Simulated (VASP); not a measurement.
Si3Sb2Te, 6 atoms in the cell. Symmetry: P6/mmm, No. 191, hexagonal system. The conventional cell has a = 5.491 Å, b = 5.491 Å, c = 5.220 Å, α = 90.00°, β = 90.00°, γ = 120.00°. Within 3.6 Å of Si (site symmetry mmm) lie 4 Si at 2.75 Å and 4 Sb at 3.05 Å. Sb (site symmetry -6m2) has 6 Si at 3.05 Å and 3 Sb at 3.17 Å and 3 Te at 3.17 Å within 4.0 Å. Te (site symmetry 6/mmm) has 6 Sb at 3.17 Å and 12 Si at 3.79 Å within 4.2 Å. 

| Property | Result |
| --- | --- |
| Program | VASP 6.6.1 |
| Task | single point |
| Functional | PBE |
| Potentials or basis | VASP PAW PBE potentials, release 64 (Si, Sb, Te) |
| Cutoff | 500 eV |
| k mesh | 3 × 3 × 4 |
| Occupations | gaussian, width 0.2 eV |
| Spin | no spin polarisation |
| Dipole correction | no |
| Further INCAR settings | ALGO = Normal; EDIFF = 1e-06; NBANDS = 23 |

Potentials or basis: VASP PAW PBE potentials, release 64 (Si, Sb, Te).

The run is started by

```console
$ cat potpaw_PBE.64/Si/POTCAR potpaw_PBE.64/Sb/POTCAR potpaw_PBE.64/Te/POTCAR > POTCAR
$ mpirun -np 1 vasp_std > vasp.out
```

Hardware: 1 thread of Intel Xeon 8481C, on a shared host.

Task: Estimate the wall time of this run.

Result: It took 41 s on 1 thread of Intel Xeon 8481C (shared host), peak memory 0.25 GiB. Counts: scf iterations 13, k points 9.
